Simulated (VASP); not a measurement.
Write the native input for VASP 6.6.1 that does the following.

* Task: relaxation of cell and atoms
* Functional: PBE
* Potentials or basis: VASP PAW PBE potentials, release 64 (Ca_sv)
* Cutoff: 600 eV
* k mesh: 11 × 11 × 11
* Occupations: fermi-dirac, width 0.05 eV
* Spin: no spin polarisation
* Target pressure: 21 GPa
* Dipole correction: no
* Further INCAR settings: ALGO = Normal; EDIFF = 1e-06; IBRION = 2; EDIFFG = -0.005; NSW = 32; ISIF = 3

The structure of Ca lies in POSCAR:

```
Ca
1.0
    1.6376123030     -0.9454759040      5.3389502950
    0.0000000000      1.8909518080      5.3389502950
   -1.6376123030     -0.9454759040      5.3389502950
Ca
2
Direct
    0.2500000709      0.2500000709      0.2500000709
   -0.2500000709     -0.2500000709     -0.2500000709
```

The input as run:

INCAR

```
SYSTEM = Ca
PREC = Accurate
ENCUT = 600
EDIFF = 1E-6
ISMEAR = -1
SIGMA = 0.05
LREAL = .FALSE.
LASPH = .TRUE.
NELM = 80
ALGO = Normal
ISIF = 3
LWAVE = .FALSE.
LCHARG = .FALSE.
GGA = PE
IBRION = 2
NSW = 32
EDIFFG = -0.005
PSTRESS = 210.0
```

KPOINTS

```
Automatic mesh
0
G
  11 11 11
  0 0 0
```

Potentials or basis: VASP PAW PBE potentials, release 64 (Ca_sv).

The run is started by

```bash
$ cat potpaw_PBE.64/Ca_sv/POTCAR > POTCAR
$ mpirun -np 1 vasp_std > vasp.out
```

Results of the run:

```yaml
Relaxed_volume: 24.82 Å³/atom
Relaxed_cell: a = 5.666 Å, b = 5.666 Å, c = 5.666 Å, α = 33.61°, β = 33.61°, γ = 33.61°
Space_group_after_relaxing_to_0.1_Å: Fm-3m (No. 225)
Energy_change_on_relaxing_the_run_minimises_the_enthalpy: -3.3 meV/atom
Ionic_steps: 2
Pressure_after_relaxing: 21.0 GPa
```

Caveat: the cell is relaxed towards a set pressure, so the run minimises the enthalpy, not the energy.

Wall time 2.8 min on 1 thread of Intel(R) Xeon(R) 6975P-C (Granite Rapids), with other jobs on the host, peak memory 0.39 GiB.
